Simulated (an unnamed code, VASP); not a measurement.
Two plane-wave programs on CaCe2Si2

```
CELL_PARAMETERS angstrom
0.00000 4.66701 0.00000
4.66701 0.00000 0.00000
2.33351 2.33351 -5.41244
ATOMIC_POSITIONS crystal
Ca 0.00000 0.00000 0.00000
Ce 0.75000 0.25000 0.50000
Ce 0.25000 0.75000 0.50000
Si 0.39745 0.39745 0.20511
Si 0.60255 0.60255 0.79489
```

Alike in both runs: functional r2SCAN; k mesh 6 × 6 × 6; no spin polarisation.

The unnamed code relaxed the structure, and its values are those at the end. VASP's run is a single point on that final structure, the one shown.

|  | VASP | unnamed code |
| --- | --- | --- |
| version | VASP 6.6.1 | unnamed code |
| potentials or method | VASP PAW PBE potentials, release 64 (Ca_sv, Ce, Si) | PAW plane waves |
| plane-wave cutoff (eV) | 520 | 500 |
| occupations | fermi-dirac, width 0.1 eV | fermi-dirac |
| valence electrons in the cell | 42 | 42 |

VASP gave:

| Item | Value |
| --- | --- |
| pressure (GPa) | 9.3 |
| rms of the force components (eV/Å) | 0.010 |

Problem. Estimate the unnamed code's values.

Solution. Pressure (GPa): 9.4; rms of the force components (eV/Å): 0.000.

VASP's potentials were made for PBE, not for r2SCAN. The unnamed code's warnings: scf continued from solved bands, stress scf threshold loose.

Neither program's run includes spin-orbit coupling.

Cost of the runs:

|  | unnamed code | VASP |
| --- | --- | --- |
| wall time | 58 s | not given |
| run on | 2 threads | 1 core |
| processor | Intel Xeon Platinum 8488C (Sapphire Rapids) | Intel Xeon 8481C |
| launch command | `dft run input.yaml --threads 2 --pin off --max-ram 2560MiB --backend cpu --events-out ev --progress --plain --runs-dir out` | `mpirun -np 1 vasp_std > vasp.out` |

Each run was timed once on a host shared with other jobs, which can slow it. The unnamed code's time covers its whole relaxation, of 5 steps. The unnamed code was a development build. These times show the scale of the cost.
